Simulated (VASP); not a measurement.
Here is a VASP 6.6.1 calculation.

File INCAR:

```
  PREC = Accurate
  ENCUT = 600
  EDIFF = 1E-6
  ISMEAR = 0
  SIGMA = 0.1
  LREAL = False
  LASPH = True
  NELM = 100
  ALGO = Fast
  ISIF = 3
  LWAVE = False
  LCHARG = False
  GGA = PS
  IBRION = 2
  NSW = 100
  EDIFFG = -0.005
```

KPOINTS

```
Automatic mesh
0
Gamma
  12 12 12
```

Contents of POSCAR:

```
Ta4N3
1.0
   -2.1785610376      2.1785610376      4.2733274927
    2.1785610376     -2.1785610376      4.2733274927
    2.1785610376      2.1785610376     -4.2733274927
Ta N
4 3
Direct
    0.0000000000      0.5000000000      0.5000000000
    0.2610869265      0.2610869265      0.0000000000
    0.5000000000      0.0000000000      0.5000000000
    0.7389130735      0.7389130735      0.0000000000
    0.7500000000      0.2500000000      0.5000000000
    0.0000000000      0.0000000000      0.0000000000
    0.2500000000      0.7500000000      0.5000000000
```

Potentials or basis: VASP PAW PBE potentials, release 64 (Ta_pv, N).

Run with:

```sh
$ cat potpaw_PBE.64/Ta_pv/POTCAR potpaw_PBE.64/N/POTCAR > POTCAR
$ mpirun -np 1 vasp_std > vasp.out
```

Question: Predict the relaxed cell.

Answer: a = 5.271 Å, b = 5.271 Å, c = 5.271 Å, α = 131.14°, β = 131.14°, γ = 71.58°.

Question: What does it give for the band gap on the k mesh?

Answer: Zero (an odd number of electrons rules out a gap without spin polarisation).

Final structure:
```xyz
7
Lattice="-2.1799 2.1799 4.2757 2.1799 -2.1799 4.2757 2.1799 2.1799 -4.2757" Properties=species:S:1:pos:R:3 pbc="T T T"
Ta    2.1799    0.0000    0.0000
Ta    0.0000    0.0000    2.2327
Ta    0.0000    2.1799    0.0000
Ta    0.0000    0.0000    6.3186
N     0.0000    2.1799    2.1378
N     0.0000    0.0000    0.0000
N     2.1799    0.0000    2.1378
```

Caveat: spin-orbit coupling is left out, which moves the levels of the heavy elements; an odd number of electrons without spin polarisation forces a metal; a magnetic or distorted state may lie lower.

The PBEsol cell relaxation behind this (7 atoms in its input) needed 29 min (wall time) on one MPI rank of virtual AMD Turin. The host was shared, so the time is rough.
